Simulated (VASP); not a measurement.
# PbC in VASP: a series of runs, part 2 of 2

VASP 6.6.1. Earlier steps stand in the parts before.

## (4) Relaxation of cell and atoms, PBE

This run uses another cell than the first one, of 24.12 Å³/atom.

INCAR reads:

```
SYSTEM = PbC
PREC = Accurate
ENCUT = 600
EDIFF = 1E-7
ISMEAR = 0
SIGMA = 0.2
LREAL = .FALSE.
LASPH = .TRUE.
NELM = 120
ALGO = Normal
ISIF = 3
LWAVE = .FALSE.
LCHARG = .FALSE.
GGA = PE
IBRION = 2
NSW = 36
EDIFFG = -0.08
GGA_COMPAT = .FALSE.
NELMIN = 4
```

KPOINTS reads:

```
Automatic mesh
0
G
  6 6 5
  0 0 0
```

POSCAR reads:

```
PbC
1.0
    3.8522528800      0.0000000000      0.0000000000
   -1.9261264400      3.3361488600      0.0000000000
    0.0000000000      0.0000000000      3.7539882500
Pb C
1 1
Direct
    0.0000000000      0.0000000000      0.0000000000
    0.0000000000      0.0000000000      0.5000000000
```

Potentials or basis: VASP PAW PBE potentials, release 64 (Pb_d, C).

The run is started by

```sh
$ cat potpaw_PBE.64/Pb_d/POTCAR potpaw_PBE.64/C/POTCAR > POTCAR
$ mpirun -np 1 vasp_std > vasp.out
```

OUTCAR:

```text
SYSTEM = PbC
   PREC = Accurate
   ENCUT = 600
   EDIFF = 1E-7
   ISMEAR = 0
   LREAL = .FALSE.
   LASPH = .TRUE.
   NELM = 120
   ISIF = 3
   GGA = PE
   IBRION = 2
   NSW = 36
   EDIFFG = -0.08
   NELMIN = 4

 ion  position               nearest neighbor table
   1  0.000  0.000  0.000-   2 1.88   2 1.88
   2  0.000  0.000  0.500-   1 1.88   1 1.88

  LATTYP: Found a hexagonal cell.
 ALAT       =     3.8522528800
 C/A-ratio  =     0.9744916460

  Lattice vectors:

 A1 = (   3.8522528800,   0.0000000000,   0.0000000000)
 A2 = (  -1.9261264400,   3.3361488600,   0.0000000000)
 A3 = (   0.0000000000,   0.0000000000,   3.7539882500)

Analysis of symmetry for initial positions (statically):
[... 279 lines left out ...]
--------------------------------------- Ionic step       13  -------------------------------------------

 number of electron      18.0000004 magnetization

------------------------ aborting loop because EDIFF is reached ----------------------------------------
[... 67 lines left out ...]
--------------------------------------- Ionic step       15  -------------------------------------------

 number of electron      18.0000003 magnetization

 Free energy of the ion-electron system (eV)
  ---------------------------------------------------
  ext. energy  EPLUGINS =         0.00000000
  ---------------------------------------------------
  free energy    TOTEN  =        -7.12719253 eV

  energy without entropy =       -7.09450107  energy(sigma->0) =       -7.11084680

 E-fermi :   1.3455     XC(G=0):  -7.3819

 val. band max:        1.2198817387   @ k =   0.1667   0.0000   0.4000
 cond. band min:       1.3477546110   @ k =   0.5000   0.0000   0.4000
 fundamental gap:      0.1278728724
 Fermi energy:         1.3455123070

 k-point     1 :       0.0000    0.0000    0.0000
  band No.  band energies     occupation
      1     -16.5797      2.00000
      2     -15.7351      2.00000
      3     -15.7351      2.00000
      4     -15.6683      2.00000
      5     -15.6683      2.00000
      6     -10.0604      2.00000
      7      -2.6105      2.00000
      8      -0.8519      2.00000
      9       0.2119      2.00000
     10       0.2119      2.00000
     11       5.6043      0.00000
     12       7.0857      0.00000
     13       7.0857      0.00000
[... 347 lines left out ...]
  FREE ENERGIE OF THE ION-ELECTRON SYSTEM (eV)
  ---------------------------------------------------
  free  energy   TOTEN  =        -7.1271925344 eV

  energy  without entropy=       -7.0945010687  energy(sigma->0) =       -7.11084680

 reached required accuracy - stopping structural energy minimisation
```

Run time: 2.3 min. Hardware: 1 thread of Intel Xeon 8481C, shared host; peak memory 0.19 GiB.

Results:

| Item | Value |
| --- | --- |
| Free energy | -7.1272 eV |
| Relaxed volume | 35.09 Å³/atom |
| Relaxed cell | a = 4.451 Å, b = 4.451 Å, c = 4.090 Å, α = 90.00°, β = 90.00°, γ = 120.00° |
| Space group after relaxing (to 0.1 Å) | P6/mmm (No. 191) |
| Energy gained by relaxing | 346.5 meV/atom |
| Ionic steps | 15 |
| Pressure after relaxing | 0.0 GPa |
| Band gap on the k mesh | zero (bands 9 and 10 overlap by 1.86 eV) |

The path:
| step | energy change (eV) | largest force (eV/Å) | pressure (GPa) | volume (Å³) |
| --- | --- | --- | --- | --- |
| 1 | 0.0000 | 0.0000 | 14.36 | 48.25 |
| 2 | -0.4777 | 0.0000 | -3.71 | 63.96 |
| 3 | -0.5561 | 0.0000 | -1.93 | 56.48 |
| 4 | -0.5947 | 0.0000 | -1.26 | 55.20 |
| 5 | -0.5385 | 0.0000 | 6.48 | 51.69 |
| 6 | -0.6137 | 0.0000 | -0.03 | 54.27 |
| 7 | -0.6165 | 0.0000 | 1.21 | 53.63 |
| 8 | -0.6168 | 0.0000 | 0.85 | 53.79 |
| 9 | -0.6267 | 0.0000 | 0.73 | 54.87 |
| 10 | -0.6530 | 0.0000 | 0.50 | 58.14 |
| 11 | -0.6875 | 0.0000 | 0.42 | 64.95 |
| 12 | -0.6642 | 0.0000 | 0.81 | 79.58 |
| 13 | -0.6917 | 0.0000 | 0.50 | 69.39 |
| 14 | -0.6621 | 0.0000 | -2.14 | 74.08 |
| 15 | -0.6930 | 0.0000 | -0.02 | 70.18 |

Final structure:
```yaml
crystal:
  lattice:
    - [4.45141, 0.00000, 0.00000]
    - [-2.22571, 3.85504, 0.00000]
    - [0.00000, 0.00000, 4.08951]
  atoms:
    - { symbol: Pb, position: [0.00000, 0.00000, 0.00000] }
    - { symbol: C, position: [0.00000, 0.00000, 0.50000] }
```

Levels at points of the mesh, in eV from the Fermi level:
| k point | band 7 | band 8 | band 9 | band 10 | band 11 | band 12 |
| --- | --- | --- | --- | --- | --- | --- |
| (0.00, 0.00, 0.00) | -3.96 | -2.20 | -1.13 | -1.13 | 4.26 | 5.74 |
| (0.50, 0.00, 0.00) | -3.86 | -2.75 | -1.70 | -1.46 | 2.95 | 4.90 |

Caveat: the volume moved by over 15 % at a fixed basis, so the end points are rough; spin-orbit coupling is left out, which moves the levels of the heavy elements.

## (5) Summary

| task | cell | k mesh | gap on the mesh (eV) | pressure (GPa) | relaxed volume (Å³/atom) |
| --- | --- | --- | --- | --- | --- |
| single point | a = 3.224, b = 3.224, c = 4.744 Å, angles 90.0, 90.0, 120.0°, 2 atoms | 7 × 7 × 4 | none | 0.1 | - |
| relaxation of cell and atoms | relaxed from a = 3.680, b = 3.680, c = 4.009 Å, angles 90.0, 90.0, 120.0°, 2 atoms | 6 × 6 × 5 | none | -0.3 | 22.33 |
| relaxation of cell and atoms | relaxed from a = 3.852, b = 3.852, c = 3.754 Å, angles 90.0, 90.0, 120.0°, 2 atoms | 6 × 6 × 5 | none | 0.0 | 35.09 |

Alike in all rows: level PBE; potentials or basis VASP PAW PBE potentials, release 64 (Pb_d, C); no spin polarisation; cutoff (eV) 600; smearing gaussian 0.2 eV.

Caveats: spin-orbit coupling is left out, which moves the levels of the heavy elements; a cell axis changed by over 15 % at a fixed basis, so the end point is rough (at least some runs); the volume moved by over 15 % at a fixed basis, so the end points are rough (at least some runs).

Total energies depend on the potentials used, so only differences within one code and one set of settings carry meaning.

The gap in the log of VASP goes by the Fermi energy; the results here count the filled bands.